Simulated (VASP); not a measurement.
A run of VASP 6.6.1 is set up as follows.

The input POSCAR:

```
Li
1.0
    7.3128730000      0.0000000000      0.0000000000
    0.0000000000      7.3128730000      0.0000000000
    0.0000000000      0.0000000000      7.3128730000
Li
16
Direct
   -0.0026255071     -0.0199784681     -0.0735415479
    0.4456524816      0.0838111095     -0.0000820471
   -0.0072748426      0.5213546030     -0.0443191069
   -0.0163136978     -0.0434439378      0.4437107003
    0.2360358234      0.2449926315      0.3451447878
    0.5487720079      0.4413723580     -0.0331607017
    0.4023452889     -0.0617814640      0.4959336775
    0.7599885845      0.3127361845      0.2212536714
    0.0741158776      0.5565117841      0.5197136611
    0.2742560961      0.7481054300      0.2750628925
    0.1623985539      0.1995795633      0.6624892843
    0.4730288629      0.5323625885      0.4806182194
    0.7779158752      0.6989455444      0.2828300177
    0.8011488781      0.3005658652      0.7645695474
    0.2941388426      0.7233819048      0.7543957074
    0.7712700603      0.7825515362      0.8015044156
```

INCAR.step1

```
SYSTEM = Li
PREC = Accurate
ENCUT = 520
ISMEAR = -1
SIGMA = 0.16
LREAL = Auto
LASPH = .TRUE.
NELM = 60
NBANDS = 38
GGA = PE
ALGO = Normal
EDIFF = 1E-4
LWAVE = .TRUE.
LCHARG = .FALSE.
```

The input INCAR.step2:

```
SYSTEM = Li
PREC = Accurate
ENCUT = 520
EDIFF = 1E-7
ISMEAR = -1
SIGMA = 0.16
LREAL = Auto
LASPH = .TRUE.
NELM = 60
ALGO = Normal
ISIF = 2
LWAVE = .FALSE.
LCHARG = .FALSE.
METAGGA = R2SCAN
LMIXTAU = .TRUE.
NBANDS = 38
ISTART = 1
```

File KPOINTS:

```
Automatic mesh
0
G
  2 2 2
  0 0 0
```

Potentials or basis: VASP PAW PBE potentials, release 64 (Li_sv).

Launch:

```console
$ cat potpaw_PBE.64/Li_sv/POTCAR > POTCAR
$ cp INCAR.step1 INCAR
$ mpirun -np 1 vasp_std > vasp.out
$ cp INCAR.step2 INCAR
$ mpirun -np 1 vasp_std > vasp.out
```

Q: What does it give for the band gap on the k mesh?

A: Zero (bands 24 and 25 overlap by 0.54 eV).

Q: Predict the largest force.

A: 1.236 eV/Å.

Forces on the atoms (eV/Å):
```
Li   0.510  0.346  0.683
Li   0.070 -0.435  0.019
Li   0.573 -0.034  0.454
Li  -0.121  0.093  0.237
Li  -0.016  0.345 -1.074
Li  -0.648  0.756  0.025
Li   0.804  0.563  0.378
Li   0.294 -0.514  0.411
Li  -0.450 -0.120  0.041
Li  -0.343 -0.225 -1.166
Li   0.282  0.228  0.851
Li   0.462 -0.506  0.313
Li  -0.275  0.068 -0.370
Li  -0.217 -0.321 -0.731
Li  -0.157  0.076  0.458
Li  -0.770 -0.322 -0.529
```

Caveat: the k points lie up to 0.43 Å⁻¹ apart, too coarse for converged energies and pressures of a metal; the PAW data sets were made with another functional, which shifts forces and pressure a little.

Cost: the r2SCAN single point behind this (16 atoms in its input) took 6.8 min (wall time) on one MPI rank of Intel Xeon 6975P-C (Granite Rapids). The host was shared with other jobs.
